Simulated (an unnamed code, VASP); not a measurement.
Mg3ZnS4: VASP beside the unnamed code

INCAR

```
SYSTEM = Mg3ZnS4
ALGO = Normal
EDIFF = 1E-6
ENCUT = 520
GGA = PE
ISIF = 2
ISMEAR = 0
LASPH = .TRUE.
LCHARG = .FALSE.
LREAL = .FALSE.
LWAVE = .FALSE.
NBANDS = 31
NELM = 60
PREC = Accurate
SIGMA = 0.01
```

The input KPOINTS:

```
k-points
0
G
  6 6 6
  0 0 0
```

Contents of POSCAR:

```
Mg3ZnS4
1.0
   -2.7900071110      2.7900071110      5.5712109201
    2.7900071110     -2.7900071110      5.5712109201
    2.7900071110      2.7900071110     -5.5712109201
Mg S Zn
3 4 1
Direct
    0.7500000000      0.2500000000      0.5000000000
    0.5000000000      0.5000000000      0.0000000000
    0.2500000000      0.7500000000      0.5000000000
    0.1207126218      0.6349519402      0.0000000000
    0.8792873782      0.8792873782      0.5142393183
    0.6349519402      0.1207126218      0.0000000000
    0.3650480598      0.3650480598      0.4857606817
    0.0000000000      0.0000000000      0.0000000000
```

Input for the unnamed code:

```yaml
crystal:
  lattice:
    - [-2.790007111, 2.790007111, 5.5712109201]
    - [2.790007111, -2.790007111, 5.5712109201]
    - [2.790007111, 2.790007111, -5.5712109201]
  atoms:
    - { symbol: Mg, position: [0.75, 0.25, 0.5] }
    - { symbol: S, position: [0.1207126218, 0.6349519402, 0.0] }
    - { symbol: Mg, position: [0.5, 0.5, 0.0] }
    - { symbol: S, position: [0.8792873782, 0.8792873782, 0.5142393183] }
    - { symbol: Mg, position: [0.25, 0.75, 0.5] }
    - { symbol: S, position: [0.6349519402, 0.1207126218, 0.0] }
    - { symbol: Zn, position: [0.0, 0.0, 0.0] }
    - { symbol: S, position: [0.3650480598, 0.3650480598, 0.4857606817] }
kpoints:
  mp_grid: { grid: [6, 6, 6] }
hamiltonian:
  xc: pbe
scf:
  occupations: { method: fixed }
  n_extra_bands: 6
output:
  forces: true
  stress: true
  eigenvalues: true
```

Alike in both runs: task single point; functional PBE; k mesh 6 × 6 × 6; no spin polarisation.

|  | VASP | unnamed code |
| --- | --- | --- |
| version | VASP 6.6.1 | unnamed code |
| potentials or method | VASP PAW PBE potentials, release 64 (Mg, S, Zn) | plane waves, PAW |
| plane-wave cutoff (eV) | 520 | 420 |
| occupations | gaussian, width 0.01 eV | fixed |
| valence electrons in the cell | 42 | 66 |

```csv
,VASP,unnamed code,unnamed code less VASP
gap on the k mesh at the Fermi level (eV),3.13,3.13,+0.004
pressure (GPa),1.8,1.9,+0.08
rms of the force components (eV/Å),0.011,0.002,-0.0086
```

VASP's potentials hold 42 valence electrons a cell and the unnamed code's 66, so a difference there can come from the potentials and not from the codes.

Cost of the runs:

|  | VASP | unnamed code |
| --- | --- | --- |
| wall time | not given | 8.3 s |
| run on | 1 core | 2 threads |
| processor | AMD EPYC 7R13 (Zen 3) | Arm Neoverse V2 |
| launch command | `mpirun -np 1 vasp_std > vasp.out` | `dft run input.yaml --threads 2 --pin off --max-ram 3686MiB --backend cpu --events-out ev --progress --plain --runs-dir out` |

Each run was timed once on a shared host, so it is rough. A run may also have computed things that aren't shown. The unnamed code was a development build.
